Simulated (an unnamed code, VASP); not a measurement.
**One calculation of Al2W3, two programs**

```
CELL_PARAMETERS angstrom
-1.58500 1.58500 7.92000
1.58500 -1.58500 7.92000
1.58500 1.58500 -7.92000
ATOMIC_POSITIONS crystal
Al 0.20000 0.20000 0.00000
Al 0.80000 0.80000 0.00000
W 0.00000 0.00000 0.00000
W 0.40000 0.40000 0.00000
W 0.60000 0.60000 0.00000
```

Alike in both runs: task relaxation of cell and atoms; functional PBE; k mesh 7 × 7 × 7; occupations gaussian, width 0.2 eV; no spin polarisation.

|  | VASP | unnamed code |
| --- | --- | --- |
| version | VASP 6.6.1 | unnamed code |
| potentials or method | VASP PAW PBE potentials, release 64 (Al, W_sv) | scalar-relativistic, plane waves, PAW |
| plane-wave cutoff (eV) | 600 | 420 |
| valence electrons in the cell | 48 | 48 |

```tsv
	VASP	unnamed code	unnamed code less VASP
gap on the k mesh at the Fermi level, each at its own relaxed structure (eV)	none	none	-
relaxed volume (Å³/atom)	15.71	15.68	-0.031
relaxed length of the cell vector where the two differ most in proportion (Å)	7.899	7.879	-0.0199
```

A gap of «none» marks a metal or a gap that the smearing closes.

The k mesh is coarse, so the values compare programs but aren't converged. Spin-orbit coupling is off throughout.

How long it took:

|  | VASP | unnamed code |
| --- | --- | --- |
| wall time | not given | 25 s |
| run on | 1 core | 1 thread |
| processor | AMD EPYC 9R45 (Zen 5) | Intel Xeon Platinum 8259CL (Skylake/Cascade Lake) |
| launch command | `mpirun -np 1 vasp_std > vasp.out` | `dft run input.yaml --threads 1 --pin off --max-ram 2560MiB --backend cpu --events-out ev --progress --plain --runs-dir out` |

Each run was timed once on a host shared with other jobs, which can slow it. The unnamed code's time covers its whole relaxation, of 5 steps. The unnamed code was a development build.
